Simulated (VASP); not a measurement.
Here is a VASP 6.6.1 calculation.

INCAR

```
SYSTEM = Hf
ALGO     = Normal         ! electronic algorithm
EDIFF    = 1E-6           ! SCF threshold, eV
ENCUT    = 500            ! plane-wave cutoff, eV
GGA_COMPAT= .False.      
ISIF     = 2              ! what is computed and relaxed
ISMEAR   = 0              ! smearing method
LASPH    = .True.         ! aspherical terms in the spheres
LCHARG   = .False.        ! write CHGCAR
LREAL    = .False.        ! projectors in reciprocal space
LWAVE    = .False.        ! write WAVECAR
NBANDS   = 11             ! bands
NELM     = 120            ! most SCF steps
PREC     = Accurate       ! precision mode
SIGMA    = 0.1            ! smearing width, eV
```

The input KPOINTS:

```
k-points
0
Gamma
  12 12 12
  0 0 0
```

POSCAR

```
Hf
1.0
    0.0000000000      2.1774274017      2.1774274017
    2.1774274017      0.0000000000      2.1774274017
    2.1774274017      2.1774274017      0.0000000000
Hf
1
Direct
    0.0000000000      0.0000000000      0.0000000000
```

Potentials or basis: VASP PAW LDA potentials, release 64 (Hf_pv).

The run is started by

```console
$ cat potpaw_LDA.64/Hf_pv/POTCAR > POTCAR
$ mpirun -np 1 vasp_std > vasp.out
```

Task: What does it give for the band gap on the k mesh?

Result: Zero (bands 5 and 6 overlap by 1.75 eV).

Task: Predict the pressure.

Result: 0.0 GPa.

Caveat: spin-orbit coupling is left out, which moves the levels of the heavy elements.

Time and hardware: the LDA single point behind this took 15 s of wall time on one MPI rank of Intel Xeon 8259CL. The host was shared, so the time is rough.
